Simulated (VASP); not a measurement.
# TeW in VASP: notebook

Runs on TeW. Level: PBE. Tasks: single point.

Everything below comes from runs of VASP 6.6.1. Logs are shortened: lines on timing, memory, paths and dates and some standing lists are left out, and cuts for length are marked.

### 1 The cell of the first run

It takes space group Pm-3m (No. 221, cubic). The conventional cell has a = 3.339 Å, b = 3.339 Å, c = 3.339 Å, α = 90.00°, β = 90.00°, γ = 90.00°. Within 3.8 Å of Te (site symmetry m-3m) lie 8 W at 2.89 Å and 6 Te at 3.34 Å. W (site symmetry m-3m) has 8 Te at 2.89 Å and 6 W at 3.34 Å within 3.8 Å.

The cell was built from a structure type or drawn by symmetry, and may not be a known phase.

### 2 Single point, PBE

INCAR reads:

```
SYSTEM = TeW
ALGO = Normal
EDIFF = 1E-6
ENCUT = 500
GGA = PE
GGA_COMPAT = .FALSE.
ISIF = 2
ISMEAR = 0
LASPH = .TRUE.
LCHARG = .FALSE.
LREAL = .FALSE.
LWAVE = .FALSE.
NBANDS = 17
NELM = 120
PREC = Accurate
SIGMA = 0.2
```

KPOINTS reads:

```
k-points
0
G
  5 5 5
  0 0 0
```

POSCAR reads:

```
TeW
1.0
    3.3391291245      0.0000000000      0.0000000000
    0.0000000000      3.3391291245      0.0000000000
    0.0000000000      0.0000000000      3.3391291245
Te W
1 1
Direct
    0.5000000000      0.5000000000      0.5000000000
    0.0000000000      0.0000000000      0.0000000000
```

Potentials or basis: VASP PAW PBE potentials, release 64 (Te, W_sv).

Started as:

```
> cat potpaw_PBE.64/Te/POTCAR potpaw_PBE.64/W_sv/POTCAR > POTCAR
> mpirun -np 1 vasp_std > vasp.out
```

OUTCAR:

```text
SYSTEM = TeW
   EDIFF = 1E-6
   ENCUT = 500
   GGA = PE
   ISIF = 2
   ISMEAR = 0
   LASPH = .TRUE.
   LREAL = .FALSE.
   NELM = 120
   PREC = Accurate

 ion  position               nearest neighbor table
   1  0.500  0.500  0.500-   2 2.89   2 2.89   2 2.89   2 2.89   2 2.89   2 2.89   2 2.89   2 2.89

   2  0.000  0.000  0.000-   1 2.89   1 2.89   1 2.89   1 2.89   1 2.89   1 2.89   1 2.89   1 2.89

  LATTYP: Found a simple cubic cell.
 ALAT       =     3.3391291245

  Lattice vectors:

 A1 = (   3.3391291245,   0.0000000000,   0.0000000000)
 A2 = (   0.0000000000,   3.3391291245,   0.0000000000)
 A3 = (   0.0000000000,   0.0000000000,   3.3391291245)

Analysis of symmetry for initial positions (statically):
=====================================================================
 Subroutine PRICEL returns:
 Original cell was already a primitive cell.

 Routine SETGRP: Setting up the symmetry group for a
 simple cubic supercell.

 Subroutine GETGRP returns: Found 48 space group operations
 (whereof 48 operations were pure point group operations)
 out of a pool of 48 trial point group operations.

The static configuration has the point symmetry O_h .

Analysis of symmetry for dynamics (positions and initial velocities):
=====================================================================
 Subroutine PRICEL returns:
 Original cell was already a primitive cell.

 Routine SETGRP: Setting up the symmetry group for a
 simple cubic supercell.

 Subroutine GETGRP returns: Found 48 space group operations
 (whereof 48 operations were pure point group operations)
 out of a pool of 48 trial point group operations.

The dynamic configuration has the point symmetry O_h .

 Subroutine INISYM returns: Found 48 space group operations
 (whereof 48 operations are pure point group operations),
 and found     1 'primitive' translations

----------------------------------------------------------------------------------------

                                     Primitive cell

  volume of cell :      37.2306

  direct lattice vectors                    reciprocal lattice vectors
     3.339129124  0.000000000  0.000000000     0.299479284  0.000000000  0.000000000
     0.000000000  3.339129124  0.000000000     0.000000000  0.299479284  0.000000000
     0.000000000  0.000000000  3.339129124     0.000000000  0.000000000  0.299479284

  length of vectors
     3.339129124  3.339129124  3.339129124     0.299479284  0.299479284  0.299479284

  position of ions in fractional coordinates (direct lattice)
[... 63 lines left out ...]
   NELM   =    120;   NELMIN=  2; NELMDL= -5     # of ELM steps
   EDIFF  = 0.1E-05   stopping-criterion for ELM
   LREAL  =      F    real-space projection
   EDIFFG = 0.1E-04   stopping-criterion for IOM
   NSW    =      0    number of steps for IOM
   IBRION =     -1    ionic relax: 0-MD 1-quasi-New 2-CG
   NFREE  =      0    steps in history (QN), initial steepest desc. (CG)
   ISIF   =      2    stress and relaxation
   ISYM   =      2    0-nonsym 1-usesym 2-fastsym
   POTIM  = 0.5000    time-step for ionic-motion
   TEBEG  =    0.0;   TEEND  =   0.0 temperature during run
   PSTRESS=    0.0 pullay stress
   NELECT =      20.0000    total number of electrons
   NUPDOWN=      -1.0000    fix difference up-down
   EMIN   =  10.00;   EMAX   =-10.00  energy-range for DOS
   EFERMI =   0.00;   METHOD = LEGACY
   ISMEAR =     0;   SIGMA  =   0.20  broadening in eV -4-tet -1-fermi 0-gaus
   EFERMI_NEDOS =   21; number of points for ismear=-14 and -15
   IALGO  =     38    algorithm
   IMIX   =      4    mixing-type and parameters
     AMIX     =   0.40;   BMIX     =  1.00
     AMIX_MAG =   1.60;   BMIX_MAG =  1.00
  volume/ion in A,a.u.               =      18.62       125.62
  Fermi-wavevector in a.u.,A,eV,Ry     =   1.330817  2.514879 24.096917  1.771073
  Thomas-Fermi vector in A             =   2.459875
   LORBIT       =      0    0 simple, 1 ext, 2 COOP (PROOUT), +10 PAW based schemes
   GGA     = PE    functional components
   LHFCALC =     F    Hartree Fock is set to
   AEXX    =    0.0000 exact exchange contribution
   IVDW    =     0    specifies the selected vdW correction
   LEPSILON=     F    determine dielectric tensor
   LRPA    =     F    only Hartree local field effects (RPA)
 non-spin polarized calculation
 Gauss-broadening in eV      SIGMA  =   0.20
  energy-cutoff  :      500.00
  volume of cell :       37.23
 maximum number of plane-waves:       952
   NGX = 13   NGY = 13   NGZ = 13

 number of electron      19.9999999 magnetization

 Free energy of the ion-electron system (eV)
  ---------------------------------------------------
  ext. energy  EPLUGINS =         0.00000000
  ---------------------------------------------------
  free energy    TOTEN  =       -14.53789884 eV

  energy without entropy =      -14.49406919  energy(sigma->0) =      -14.51598402

 E-fermi :  12.2276     XC(G=0): -12.3966

 val. band max:       12.1966583482   @ k =   0.2000   0.2000   0.0000
 cond. band min:      12.3478650617   @ k =   0.4000   0.4000   0.4000
 fundamental gap:      0.1512067135
 Fermi energy:        12.2276042836

 k-point     1 :       0.0000    0.0000    0.0000
  band No.  band energies     occupation
      1     -62.0233      2.00000
      2     -26.1969      2.00000
      3     -26.1969      2.00000
      4     -26.1969      2.00000
      5      -3.1249      2.00000
      6       8.8077      2.00000
[... 177 lines left out ...]
      4     -26.2869      2.00000
      5       0.9853      2.00000
      6       5.4159      2.00000
[... 9 lines left out ...]
     16      17.8852      0.00000
     17      20.0141      0.00000

------------------------ aborting loop because EDIFF is reached ----------------------------------------

  FORCE on cell =-STRESS in cart. coord.  units (eV):
  Direction    XX          YY          ZZ          XY          YZ          ZX
  --------------------------------------------------------------------------------------
  -------------------------------------------------------------------------------------
  Total       -0.0100130     -0.0100130     -0.0100130      0.0000000     -0.0000000     -0.0000000
  in kB       -0.4308979     -0.4308979     -0.4308979      0.0000000     -0.0000000     -0.0000000
  external PRESSURE =      -0.4308979 kB  Pullay stress =       0.0000000 kB

 VOLUME and BASIS-vectors are now :
 -----------------------------------------------------------------------------
  energy-cutoff  :      500.00
  volume of cell :       37.23
      direct lattice vectors                 reciprocal lattice vectors
     3.339129124  0.000000000  0.000000000     0.299479284  0.000000000  0.000000000
     0.000000000  3.339129124  0.000000000     0.000000000  0.299479284  0.000000000
     0.000000000  0.000000000  3.339129124     0.000000000  0.000000000  0.299479284

 POSITION                                       TOTAL-FORCE (eV/Angst)
 -----------------------------------------------------------------------------------
      1.66956      1.66956      1.66956         0.000000      0.000000      0.000000
      0.00000      0.00000      0.00000         0.000000      0.000000      0.000000
 -----------------------------------------------------------------------------------
    total drift:                               -0.000000      0.000000      0.000000

  FREE ENERGIE OF THE ION-ELECTRON SYSTEM (eV)
  ---------------------------------------------------
  free  energy   TOTEN  =       -14.5378988384 eV

  energy  without entropy=      -14.4940691940  energy(sigma->0) =      -14.51598402
```

Run time: 5.3 s. Hardware: 1 thread of Intel Xeon Platinum 8259CL at 2.50GHz (Skylake/Cascade Lake), shared host; peak memory 0.14 GiB.

What came out:

* Free energy: -14.5379 eV
* Pressure: 0.0 GPa
* Band gap on the k mesh: zero (bands 10 and 11 overlap by 1.16 eV)

Levels at points of the mesh, in eV from the Fermi level:
```
           k point  band 7  band 8  band 9  band 10  band 11  band 12  band 13  band 14
(0.00, 0.00, 0.00)   -3.42   -1.37   -1.37    -1.37     0.59     0.59     0.59     2.47
```

Caveat: the k points lie up to 0.38 Å⁻¹ apart, too coarse for converged energies and pressures of a metal; spin-orbit coupling is left out, which moves the levels of the heavy elements.

### 3 Single point, PBE

INCAR reads:

```
SYSTEM = TeW
PREC = Accurate
ENCUT = 500
EDIFF = 1E-6
ISMEAR = 0
SIGMA = 0.2
LREAL = .FALSE.
LASPH = .TRUE.
NELM = 120
ALGO = Normal
ISIF = 2
LWAVE = .FALSE.
LCHARG = .TRUE.
GGA = PE
LELF = .TRUE.
LVHAR = .TRUE.
NBANDS = 17
GGA_COMPAT = .FALSE.
```

KPOINTS reads:

```
regular mesh
0
G
  6 6 5
  0 0 0
```

POSCAR reads:

```
TeW
1.0
    3.3434016281      0.0000000000      0.0000000000
    0.0000000000      3.3434016281      0.0000000000
    0.0000000000      0.0000000000      3.3366402850
Te W
1 1
Direct
    0.5000000000      0.5000000000      0.5000000000
    0.0000000000      0.0000000000      0.0000000000
```

Potentials or basis: VASP PAW PBE potentials, release 64 (Te, W_sv).

Started as:

```
> cat potpaw_PBE.64/Te/POTCAR potpaw_PBE.64/W_sv/POTCAR > POTCAR
> mpirun -np 1 vasp_std > vasp.out
```

Wall time 8.6 s (1 thread of Intel Xeon Platinum 8259CL at 2.50GHz (Skylake/Cascade Lake), shared host); peak memory 0.15 GiB.

Results (log left out):

```
Free energy            : -14.5362 eV
Pressure               : 0.0 GPa
Band gap on the k mesh : zero (bands 10 and 11 overlap by 1.48 eV)
```

Stress tensor (GPa, compression positive):
```
-0.13  0.00  0.00
 0.00 -0.13  0.00
 0.00  0.00  0.14
```

Levels at points of the mesh, in eV from the Fermi level:
| k point | band 7 | band 8 | band 9 | band 10 | band 11 | band 12 | band 13 | band 14 |
| --- | --- | --- | --- | --- | --- | --- | --- | --- |
| (0.00, 0.00, 0.00) | -3.39 | -1.36 | -1.36 | -1.32 | 0.57 | 0.60 | 0.60 | 2.48 |
| (0.50, 0.00, 0.00) | -3.33 | -3.29 | -2.64 | 0.74 | 1.93 | 4.53 | 5.19 | 5.19 |
| (0.50, 0.50, 0.00) | -6.16 | -3.86 | -0.94 | -0.94 | 0.87 | 1.11 | 2.22 | 2.91 |

Caveat: the k points lie up to 0.38 Å⁻¹ apart, too coarse for converged energies and pressures of a metal; spin-orbit coupling is left out, which moves the levels of the heavy elements.
